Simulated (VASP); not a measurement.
Set up this calculation in VASP 6.6.1, as the native input.

```yaml
Task: single point
Functional: PBE
Potentials_or_basis: VASP PAW PBE potentials, release 64 (Hg, Te)
Cutoff: 520 eV
k_mesh: 12 × 12 × 12
Occupations: fermi-dirac, width 0.15 eV
Spin: no spin polarisation
Dipole_correction: no
Further_INCAR_settings: ALGO = Normal; EDIFF = 1e-06; NBANDS = 16
```

The structure of HgTe lies in POSCAR:

```
HgTe
1.0
    0.0000000000      3.3264647587      3.3264647587
    3.3264647587      0.0000000000      3.3264647587
    3.3264647587      3.3264647587      0.0000000000
Hg Te
1 1
Direct
    0.0000000000      0.0000000000      0.0000000000
    0.7500000000      0.7500000000      0.7500000000
```

These files were run (other wordings do the same):

INCAR

```
SYSTEM = HgTe
ALGO = Normal ; EDIFF = 1E-6
ENCUT = 520 ; GGA = PE
ISIF = 2 ; ISMEAR = -1
LASPH = .True. ; LCHARG = .False.
LREAL = .False. ; LWAVE = .False.
NBANDS = 16 ; NELM = 80
PREC = Accurate ; SIGMA = 0.15
```

KPOINTS

```
k-points
0
Gamma
  12 12 12
  0 0 0
```

Potentials or basis: VASP PAW PBE potentials, release 64 (Hg, Te).

Command:

```bash
$ cat potpaw_PBE.64/Hg/POTCAR potpaw_PBE.64/Te/POTCAR > POTCAR
$ mpirun -np 1 vasp_std > vasp.out
```

Results of the run:

```json
{"Pressure": "0.0 GPa", "Band gap on the k mesh": "zero (filled and empty bands touch)"}
```

Caveat: semilocal functionals underestimate gaps, and a narrow one can read as zero; spin-orbit coupling is left out, which moves the levels of the heavy elements.

It took 100 s on 1 thread of Oxide Virtual Turin-like Processor, on a shared host, peak memory 0.22 GiB.
